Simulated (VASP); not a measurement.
The system is NbP.

```xyz
4
Lattice="-1.6692 1.6692 5.7320 1.6692 -1.6692 5.7320 1.6692 1.6692 -5.7320" Properties=species:S:1:pos:R:3 pbc="T T T"
Nb    0.0000    0.0000    8.5960
Nb    1.6692    0.0000    5.7300
P     0.0000    0.0000    3.8153
P     1.6692    0.0000    0.9493
```

Base run:

```yaml
Program: VASP 6.6.1
Functional: r2SCAN
Potentials_or_basis: VASP PAW PBE potentials, release 64 (Nb_sv, P)
Cutoff: 520 eV
k_mesh: 10 × 10 × 10
Occupations: fermi-dirac, width 0.02 eV
Spin: no spin polarisation
```

Its results: band gap on the k mesh zero (bands 18 and 19 overlap by 0.13 eV); pressure -0.4 GPa.

Task: The run is repeated on the same cell with these changes: functional from r2SCAN to PBE; further incar settings from ALGO = Normal; EDIFF = 1e-06; NBANDS = 26 to ALGO = Normal; EDIFF = 1e-07; NBANDS = 26. What comes out?

Result: Band gap on the k mesh zero (bands 18 and 19 overlap by 0.16 eV); pressure 0.1 GPa.

Caveats: the PAW data sets were made with another functional, which shifts forces and pressure a little (at least some runs).

Wall time of the runs with 4 atoms in the input: PBE single point, 8.7 min; r2SCAN single point, 33 min. They ran on one MPI rank of virtual AMD Turin. Launch command: `mpirun -np 1 vasp_std > vasp.out`. The times give a sense of scale, and aren't a controlled comparison. The hosts were shared with other jobs, which can slow a run.
